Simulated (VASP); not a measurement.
# Ga3SbSe4 (P4/mmm) in VASP: notebook

The runs below take Ga3SbSe4 through single point, with PBE.

All numbers are computed with VASP 6.6.1; they aren't measurements. Logs are shortened: lines on timing, memory, paths and dates and some standing lists are left out, and cuts for length are marked.

## 1. The cell of the first run

It takes space group P4/mmm (No. 123, tetragonal). Conventional cell: a = 5.483 Å, b = 5.483 Å, c = 8.180 Å, α = 90.00°, β = 90.00°, γ = 90.00°. Ga (site symmetry mmm) has 6 Se at 3.10 to 4.09 Å and 4 Ga at 3.88 Å within 4.1 Å. Ga (site symmetry 4/mmm) has 4 Se at 2.74 Å within 3.6 Å. Sb (site symmetry 4/mmm) has 6 Se at 2.64 to 2.74 Å within 3.5 Å. Se (site symmetry mmm) has 2 Ga at 2.74 Å and 2 Sb at 2.74 Å within 3.6 Å. Se (site symmetry 4mm) has 1 Sb at 2.64 Å and 1 Se at 2.90 Å and 4 Ga at 3.10 Å within 3.5 Å.

The cell was generated, and may not be a known phase.

## 2. Single point, PBE

INCAR reads:

```
SYSTEM = Ga3SbSe4
ALGO = Normal
EDIFF = 1E-6
ENCUT = 500
GGA = PE
GGA_COMPAT = .FALSE.
ISIF = 2
ISMEAR = 0
LASPH = .TRUE.
LCHARG = .TRUE.
LELF = .TRUE.
LREAL = .FALSE.
LVHAR = .TRUE.
LWAVE = .FALSE.
NBANDS = 44
NELM = 120
PREC = Accurate
SIGMA = 0.15
```

KPOINTS reads:

```
k-points
0
G
  2 2 2
  0 0 0
```

POSCAR reads:

```
Ga3SbSe4
1.0
    5.4826228947      0.0000000000      0.0000000000
    0.0000000000      5.4826228947      0.0000000000
    0.0000000000      0.0000000000      8.1801068952
Ga Sb Se
3 1 4
Direct
    0.0000000000      0.5000000000      0.5000000000
    0.5000000000      0.0000000000      0.5000000000
    0.0000000000      0.0000000000      0.0000000000
    0.5000000000      0.5000000000      0.0000000000
    0.0000000000      0.5000000000      0.0000000000
    0.5000000000      0.0000000000      0.0000000000
    0.5000000000      0.5000000000      0.6770809974
    0.5000000000      0.5000000000      0.3229190026
```

Potentials or basis: VASP PAW PBE potentials, release 64 (Ga_d, Sb, Se).

Started as:

```console
cat potpaw_PBE.64/Ga_d/POTCAR potpaw_PBE.64/Sb/POTCAR potpaw_PBE.64/Se/POTCAR > POTCAR
mpirun -np 1 vasp_std > vasp.out
```

OUTCAR:

```text
SYSTEM = Ga3SbSe4
   EDIFF = 1E-6
   ENCUT = 500
   GGA = PE
   ISIF = 2
   ISMEAR = 0
   LASPH = .TRUE.
   LREAL = .FALSE.
   NELM = 120
   PREC = Accurate

 ion  position               nearest neighbor table
   1  0.000  0.500  0.500-
   2  0.500  0.000  0.500-
   3  0.000  0.000  0.000-   5 2.74   6 2.74   5 2.74   6 2.74
   4  0.500  0.500  0.000-   7 2.64   8 2.64   5 2.74   6 2.74   6 2.74   5 2.74
   5  0.000  0.500  0.000-   3 2.74   4 2.74   3 2.74   4 2.74
   6  0.500  0.000  0.000-   3 2.74   4 2.74   4 2.74   3 2.74
   7  0.500  0.500  0.677-   4 2.64
   8  0.500  0.500  0.323-   4 2.64

  LATTYP: Found a simple tetragonal cell.
 ALAT       =     5.4826228947
 C/A-ratio  =     1.4920061168

  Lattice vectors:

 A1 = (   5.4826228947,   0.0000000000,   0.0000000000)
 A2 = (   0.0000000000,   5.4826228947,   0.0000000000)
 A3 = (   0.0000000000,   0.0000000000,   8.1801068952)

Analysis of symmetry for initial positions (statically):
=====================================================================
 Subroutine PRICEL returns:
 Original cell was already a primitive cell.

 Routine SETGRP: Setting up the symmetry group for a
 simple tetragonal supercell.

 Subroutine GETGRP returns: Found 16 space group operations
 (whereof 16 operations were pure point group operations)
 out of a pool of 16 trial point group operations.

The static configuration has the point symmetry D_4h.

Analysis of symmetry for dynamics (positions and initial velocities):
=====================================================================
 Subroutine PRICEL returns:
 Original cell was already a primitive cell.

 Routine SETGRP: Setting up the symmetry group for a
 simple tetragonal supercell.

 Subroutine GETGRP returns: Found 16 space group operations
 (whereof 16 operations were pure point group operations)
 out of a pool of 16 trial point group operations.

The dynamic configuration has the point symmetry D_4h.

 Subroutine INISYM returns: Found 16 space group operations
 (whereof 16 operations are pure point group operations),
 and found     1 'primitive' translations

----------------------------------------------------------------------------------------

                                     Primitive cell

  volume of cell :     245.8871

  direct lattice vectors                    reciprocal lattice vectors
     5.482622895  0.000000000  0.000000000     0.182394452  0.000000000  0.000000000
     0.000000000  5.482622895  0.000000000     0.000000000  0.182394452  0.000000000
     0.000000000  0.000000000  8.180106895     0.000000000  0.000000000  0.122247791

  length of vectors
     5.482622895  5.482622895  8.180106895     0.182394452  0.182394452  0.122247791

  position of ions in fractional coordinates (direct lattice)
     0.000000000  0.500000000  0.500000000
     0.500000000  0.000000000  0.500000000
     0.000000000  0.000000000  0.000000000
     0.500000000  0.500000000  0.000000000
     0.000000000  0.500000000  0.000000000
     0.500000000  0.000000000  0.000000000
     0.500000000  0.500000000  0.677080997
     0.500000000  0.500000000  0.322919003

  ion indices of the primitive-cell ions
   primitive index   ion index
                 1           1
                 2           2
                 3           3
                 4           4
                 5           5
                 6           6
                 7           7
                 8           8

----------------------------------------------------------------------------------------

 KPOINTS: k-points

Automatic generation of k-mesh.
 Grid dimensions read from file:
 generate k-points for:    2    2    2

 Generating k-lattice:

  Cartesian coordinates                     Fractional coordinates (reciprocal lattice)
     0.091197226  0.000000000  0.000000000     0.500000000  0.000000000  0.000000000
     0.000000000  0.091197226  0.000000000     0.000000000  0.500000000  0.000000000
     0.000000000  0.000000000  0.061123896     0.000000000  0.000000000  0.500000000

  Length of vectors
     0.091197226  0.091197226  0.061123896

  Shift w.r.t. Gamma in fractional coordinates (k-lattice)
     0.000000000  0.000000000  0.000000000

 Subroutine IBZKPT returns following result:
 ===========================================

 Found      6 irreducible k-points:

 Following reciprocal coordinates:
            Coordinates               Weight
  0.000000  0.000000  0.000000      1.000000
  0.500000  0.000000  0.000000      2.000000
  0.500000  0.500000  0.000000      1.000000
  0.000000  0.000000  0.500000      1.000000
  0.500000  0.000000  0.500000      2.000000
  0.500000  0.500000  0.500000      1.000000
   k-points           NKPTS =      6   k-points in BZ     NKDIM =      6   number of bands    NBANDS=     44
   number of dos      NEDOS =    301   number of ions     NIONS =      8
   total plane-waves  NPLWV =  96000
   dimension x,y,z NGX =    40 NGY =   40 NGZ =   60
   dimension x,y,z NGXF=    80 NGYF=   80 NGZF=  120
   ions per type =               3   1   4
   NGX,Y,Z   is equivalent  to a cutoff of  12.13, 12.13, 12.19 a.u.
   NGXF,Y,Z  is equivalent  to a cutoff of  24.26, 24.26, 24.39 a.u.
 SYSTEM =  Ga3SbSe4
   PREC   = accura    normal or accurate (medium, high low for compatibility)
   ISTART =      0    job   : 0-new  1-cont  2-samecut
   ICHARG =      2    charge: 1-file 2-atom 10-const
   ISPIN  =      1    spin polarized calculation?
   LNONCOLLINEAR =      F non collinear calculations
   LSORBIT =      F    spin-orbit coupling
   LASPH  =      T    aspherical Exc in radial PAW
   ENCUT  =  500.0 eV  36.75 Ry    6.06 a.u.  10.00 10.00 14.91*2*pi/ulx,y,z
   NELM   =    120;   NELMIN=  2; NELMDL= -5     # of ELM steps
   EDIFF  = 0.1E-05   stopping-criterion for ELM
   LREAL  =      F    real-space projection
   EDIFFG = 0.1E-04   stopping-criterion for IOM
   NSW    =      0    number of steps for IOM
   IBRION =     -1    ionic relax: 0-MD 1-quasi-New 2-CG
   NFREE  =      0    steps in history (QN), initial steepest desc. (CG)
   ISIF   =      2    stress and relaxation
   ISYM   =      2    0-nonsym 1-usesym 2-fastsym
   POTIM  = 0.5000    time-step for ionic-motion
   TEBEG  =    0.0;   TEEND  =   0.0 temperature during run
   PSTRESS=    0.0 pullay stress
   NELECT =      68.0000    total number of electrons
   NUPDOWN=      -1.0000    fix difference up-down
   EMIN   =  10.00;   EMAX   =-10.00  energy-range for DOS
   EFERMI =   0.00;   METHOD = LEGACY
   ISMEAR =     0;   SIGMA  =   0.15  broadening in eV -4-tet -1-fermi 0-gaus
   EFERMI_NEDOS =   21; number of points for ismear=-14 and -15
   IALGO  =     38    algorithm
   IMIX   =      4    mixing-type and parameters
     AMIX     =   0.40;   BMIX     =  1.00
     AMIX_MAG =   1.60;   BMIX_MAG =  1.00
  volume/ion in A,a.u.               =      30.74       207.42
  Fermi-wavevector in a.u.,A,eV,Ry     =   1.066594  2.015571 15.478304  1.137623
  Thomas-Fermi vector in A             =   2.202184
   LORBIT       =      0    0 simple, 1 ext, 2 COOP (PROOUT), +10 PAW based schemes
   GGA     = PE    functional components
   LHFCALC =     F    Hartree Fock is set to
   AEXX    =    0.0000 exact exchange contribution
   IVDW    =     0    specifies the selected vdW correction
   LEPSILON=     F    determine dielectric tensor
   LRPA    =     F    only Hartree local field effects (RPA)
 non-spin polarized calculation
 Gauss-broadening in eV      SIGMA  =   0.15
  energy-cutoff  :      500.00
  volume of cell :      245.89
 maximum number of plane-waves:      6262
 NGX is ok and might be reduce to    40

 number of electron      68.0000065 magnetization

 Free energy of the ion-electron system (eV)
  ---------------------------------------------------
  ext. energy  EPLUGINS =         0.00000000
  ---------------------------------------------------
  free energy    TOTEN  =       -26.26791124 eV

  energy without entropy =      -26.22577095  energy(sigma->0) =      -26.24684110

 E-fermi :   2.6144     XC(G=0):  -8.4286

 val. band max:        2.5911119875   @ k =   0.5000   0.5000   0.5000
 cond. band min:       2.7621126715   @ k =   0.5000   0.0000   0.0000
 fundamental gap:      0.1710006841
 Fermi energy:         2.6143997357

 k-point     1 :       0.0000    0.0000    0.0000
  band No.  band energies     occupation
      1     -12.8529      2.00000
      2     -12.7916      2.00000
      3     -12.7679      2.00000
      4     -12.7679      2.00000
      5     -12.6961      2.00000
      6     -12.4210      2.00000
[... 36 lines left out ...]
     43       7.2365      0.00000
     44       7.8770      0.00000

 k-point     2 :       0.5000    0.0000    0.0000
  band No.  band energies     occupation
      1     -12.8331      2.00000
      2     -12.7688      2.00000
      3     -12.7679      2.00000
      4     -12.7628      2.00000
      5     -12.6977      2.00000
      6     -12.4000      2.00000
[... 36 lines left out ...]
     43       6.5766      0.00000
     44       6.8042      0.00000

 k-point     3 :       0.5000    0.5000    0.0000
  band No.  band energies     occupation
      1     -12.8143      2.00000
      2     -12.7688      2.00000
      3     -12.7688      2.00000
      4     -12.7376      2.00000
      5     -12.7007      2.00000
      6     -12.3952      2.00000
[... 36 lines left out ...]
     43       6.3597      0.00000
     44       6.6515      0.00000

 k-point     4 :       0.0000    0.0000    0.5000
  band No.  band energies     occupation
      1     -12.8524      2.00000
      2     -12.7915      2.00000
      3     -12.7679      2.00000
      4     -12.7679      2.00000
      5     -12.6961      2.00000
      6     -12.4179      2.00000
[... 36 lines left out ...]
     43       6.5248      0.00000
     44       6.7227      0.00000

 k-point     5 :       0.5000    0.0000    0.5000
  band No.  band energies     occupation
      1     -12.8331      2.00000
      2     -12.7688      2.00000
      3     -12.7679      2.00000
      4     -12.7628      2.00000
      5     -12.6977      2.00000
      6     -12.3991      2.00000
[... 36 lines left out ...]
     43       6.3382      0.00000
     44       6.4416      0.00000

 k-point     6 :       0.5000    0.5000    0.5000
  band No.  band energies     occupation
      1     -12.8143      2.00000
      2     -12.7688      2.00000
      3     -12.7688      2.00000
      4     -12.7376      2.00000
      5     -12.7006      2.00000
      6     -12.3951      2.00000
[... 36 lines left out ...]
     43       6.3191      0.00000
     44       6.4912      0.00000

------------------------ aborting loop because EDIFF is reached ----------------------------------------

  FORCE on cell =-STRESS in cart. coord.  units (eV):
  Direction    XX          YY          ZZ          XY          YZ          ZX
  --------------------------------------------------------------------------------------
  -------------------------------------------------------------------------------------
  Total       -0.0124334     -0.0124334      0.1730966      0.0000000     -0.0000000      0.0000000
  in kB       -0.0810146     -0.0810146      1.1278814      0.0000000     -0.0000000      0.0000000
  external PRESSURE =       0.3219507 kB  Pullay stress =       0.0000000 kB

 VOLUME and BASIS-vectors are now :
 -----------------------------------------------------------------------------
  energy-cutoff  :      500.00
  volume of cell :      245.89
      direct lattice vectors                 reciprocal lattice vectors
     5.482622895  0.000000000  0.000000000     0.182394452  0.000000000  0.000000000
     0.000000000  5.482622895  0.000000000     0.000000000  0.182394452  0.000000000
     0.000000000  0.000000000  8.180106895     0.000000000  0.000000000  0.122247791

 POSITION                                       TOTAL-FORCE (eV/Angst)
 -----------------------------------------------------------------------------------
      0.00000      2.74131      4.09005         0.000000     -0.000000      0.000000
      2.74131      0.00000      4.09005         0.000000     -0.000000      0.000000
      0.00000      0.00000      0.00000         0.000000     -0.000000      0.000000
      2.74131      2.74131      0.00000         0.000000     -0.000000      0.000000
      0.00000      2.74131      0.00000         0.000000     -0.000000      0.000000
      2.74131      0.00000      0.00000         0.000000     -0.000000      0.000000
      2.74131      2.74131      5.53859         0.000000     -0.000000     -0.022178
      2.74131      2.74131      2.64151        -0.000000      0.000000      0.022178
 -----------------------------------------------------------------------------------
    total drift:                               -0.000000      0.000000      0.000000

  FREE ENERGIE OF THE ION-ELECTRON SYSTEM (eV)
  ---------------------------------------------------
  free  energy   TOTEN  =       -26.2679112443 eV

  energy  without entropy=      -26.2257709473  energy(sigma->0) =      -26.24684110
```

Run time: 80 s. Hardware: 1 thread of Intel Xeon 8481C, shared host; peak memory 0.32 GiB.

What came out:

| Item | Value |
| --- | --- |
| Free energy | -26.2679 eV |
| Pressure | 0.0 GPa |
| Largest force | 0.022 eV/Å |
| Band gap on the k mesh | zero (bands 34 and 35 overlap by 1.54 eV) |

Forces in eV/Å, atoms in the order of the input:
```
Ga   0.000  0.000  0.000
Ga   0.000  0.000  0.000
Ga   0.000  0.000  0.000
Sb   0.000  0.000  0.000
Se   0.000  0.000  0.000
Se   0.000  0.000  0.000
Se   0.000  0.000 -0.022
Se   0.000  0.000  0.022
```

Caveat: the k points lie up to 0.57 Å⁻¹ apart, too coarse for converged energies and pressures of a metal; spin-orbit coupling is left out, which moves the levels of the heavy elements.

(Continued in part 2 of 2.)

The gap in the log of VASP goes by the Fermi energy; the results here count the filled bands.